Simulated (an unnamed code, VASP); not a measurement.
**One calculation of SnHSeS, two programs**

INCAR

```
ALGO = Normal
DIPOL = 0.5 0.5 0.330
EDIFF = 1E-6
ENCUT = 400
GGA = PE
GGA_COMPAT = F
IDIPOL = 3
ISIF = 2
ISMEAR = 0
ISPIN = 2
IVDW = 12
LASPH = T
LCHARG = F
LDIPOL = T
LORBIT = 11
LREAL = F
LWAVE = F
MAGMOM = 0 0 0 1
NBANDS = 26
NELM = 200
NELMDL = -8
PREC = Accurate
SIGMA = 0.05
```

File KPOINTS:

```
k-points
0
Gamma
  9 9 1
```

Contents of POSCAR:

```
SnHSeS
1.0
    3.6702597540      0.0000000000      0.0000000000
   -1.8351298770      3.1785381854      0.0000000000
    0.0000000000      0.0000000000     20.3330043968
Sn S Se H
1 1 1 1
Direct
    0.0000000000      0.0000000000      0.2826327887
    0.3333333333      0.6666666667      0.3606453947
    0.3333333333      0.6666666667      0.1967244939
    1.2222222222     -0.2222222222      0.4791719023
```

Input for the unnamed code:

```yaml
crystal:
  lattice:
    - [3.670259754, 0.0, 0.0]
    - [-1.835129877, 3.1785381854, 0.0]
    - [0.0, 0.0, 20.3330043968]
  atoms:
    - { symbol: Sn, position: [0.0, 0.0, 0.2826327887] }
    - { symbol: S, position: [0.3333333333, 0.6666666667, 0.3606453947] }
    - { symbol: Se, position: [0.3333333333, 0.6666666667, 0.1967244939] }
    - { symbol: H, position: [1.2222222222, -0.2222222222, 0.4791719023], spin: 1.0 }
basis:
  ecutwfc: 420
kpoints:
  mp_grid: { grid: [9, 9, 1] }
hamiltonian:
  xc: pbe
  dispersion: d3bj
scf:
  occupations: { method: gaussian, width: 0.05 }
output:
  forces: true
  eigenvalues: true
  populations: true
magnetization:
  spin_polarized: true
efield:
  axis: 3
  dipole_correction: true
  ramp_width: 0.04
```

Alike in both runs: task single point; functional PBE; dispersion D3(BJ); k mesh 9 × 9 × 1; occupations gaussian, width 0.05 eV; collinear spin.

```csv
,VASP,unnamed code
version,VASP 6.6.1,unnamed code
potentials or method,"VASP PAW PBE potentials, release 64 (Sn_d, S, Se, H)","scalar-relativistic, plane waves, PAW"
plane-wave cutoff (eV),400,420
valence electrons in the cell,27,37
```

|  | VASP | unnamed code | unnamed code less VASP |
| --- | --- | --- | --- |
| gap on the k mesh at the Fermi level (eV) | 0.19 | 0.19 | +0.004 |
| least direct gap on the mesh (eV) | 0.29 | 0.29 | -0.004 |
| rms of the force components (eV/Å) | 0.063 | 0.065 | +0.0024 |
| net moment per atom (μB) | 0.25 | 0.25 | 0.000 |
| size of the moment on the site where the two differ most (μB) | 0.36 | 0.73 | +0.372 |

Site moments also hang on the region over which each program counts them. Atom by atom the forces differ by 0.005 eV/Å (rms over components). VASP's potentials hold 27 valence electrons a cell and the unnamed code's 37, so a difference there can come from the potentials and not from the codes. The unnamed code's warnings: stability check not made.

Time and hardware:

|  | unnamed code | VASP |
| --- | --- | --- |
| wall time | 29 s | not given |
| run on | 1 thread | 1 core |
| processor | Arm Neoverse V2 | virtual AMD Turin |
| launch command | `dft run input.yaml --threads 1 --pin off --max-ram 3072MiB --backend cpu --events-out ev --progress --plain --runs-dir out` | `mpirun -np 1 vasp_std > vasp.out` |

Each time is that of a single run on a host shared with other jobs, which can slow it. A time includes anything else that the run computed. The unnamed code was a development build. These times show the scale of the cost.
